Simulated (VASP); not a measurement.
A run of VASP 6.6.1 is set up as follows.

The input INCAR:

```
SYSTEM = La
PREC = Accurate ; ENCUT = 520
EDIFF = 1E-6 ; ISMEAR = 0
SIGMA = 0.05 ; LREAL = .FALSE.
LASPH = .TRUE. ; NELM = 150
ALGO = Normal ; ISIF = 2
LWAVE = .FALSE. ; LCHARG = .FALSE.
ISPIN = 2 ; MAGMOM = 1
LORBIT = 11 ; LMAXMIX = 6
GGA = CA ; NBANDS = 16
```

File KPOINTS:

```
regular mesh
0
G
  14 14 14
  0 0 0
```

File POSCAR:

```
La
1.0
   -2.1238310700      2.1238310700      2.1238310700
    2.1238310700     -2.1238310700      2.1238310700
    2.1238310700      2.1238310700     -2.1238310700
La
1
Direct
    0.0000000000      0.0000000000      0.0000000000
```

Potentials or basis: VASP PAW LDA potentials, release 64 (La).

Run with:

```sh
$ cat potpaw_LDA.64/La/POTCAR > POTCAR
$ mpirun -np 1 vasp_std > vasp.out
```

Q: Estimate the pressure.

A: -3.8 GPa.

Q: Predict the net moment.

A: 0.01 μB per cell.

Caveat: the cell stands under tension.

Cost: the LDA single point behind this took 3.6 min (wall time) on one MPI rank of Intel Xeon 8481C. The host was shared with other jobs, which can slow a run.
